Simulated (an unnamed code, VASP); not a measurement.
**CsCl: VASP beside the unnamed code**

```
Cs Cl
1.0
     0.00000    3.53793    3.53793
     3.53793    0.00000    3.53793
     3.53793    3.53793    0.00000
Cs Cl
1 1
Direct
  0.00000 0.00000 0.00000
  0.50000 0.50000 0.50000
```

Alike in both runs: functional PBE; k mesh 6 × 6 × 6; no spin polarisation.

The unnamed code relaxed the structure, and its values are those at the end. VASP's run is a single point on that final structure, the one shown.

```csv
,VASP,unnamed code
version,VASP 6.6.1,unnamed code
potentials or method,"VASP PAW PBE potentials, release 64 (Cs_sv, Cl)",PAW plane waves
plane-wave cutoff (eV),500,420
occupations,"methfessel-paxton of order 1, width 0.0818 eV","cold, width 0.0818 eV"
valence electrons in the cell,16,16
```

|  | VASP | unnamed code | unnamed code less VASP |
| --- | --- | --- | --- |
| gap on the k mesh at the Fermi level (eV) | 4.83 | 4.84 | +0.008 |
| pressure (GPa) | 0.0 | 0.0 | +0.01 |

Spin-orbit coupling is off throughout.

Cost of the runs:

|  | VASP | unnamed code |
| --- | --- | --- |
| wall time | not given | 7.3 s |
| run on | 1 core | 1 thread |
| processor | Intel Xeon 8259CL | Arm Neoverse V1 |
| launch command | `mpirun -np 1 vasp_std > vasp.out` | `dft run input.yaml --threads 1 --pin off --max-ram 2560MiB --backend cpu --events-out ev --progress --plain --runs-dir out` |

Each time is that of a single run on a host shared with other jobs, which can slow it. The unnamed code's time covers its whole relaxation, of 5 steps. The unnamed code was a development build.
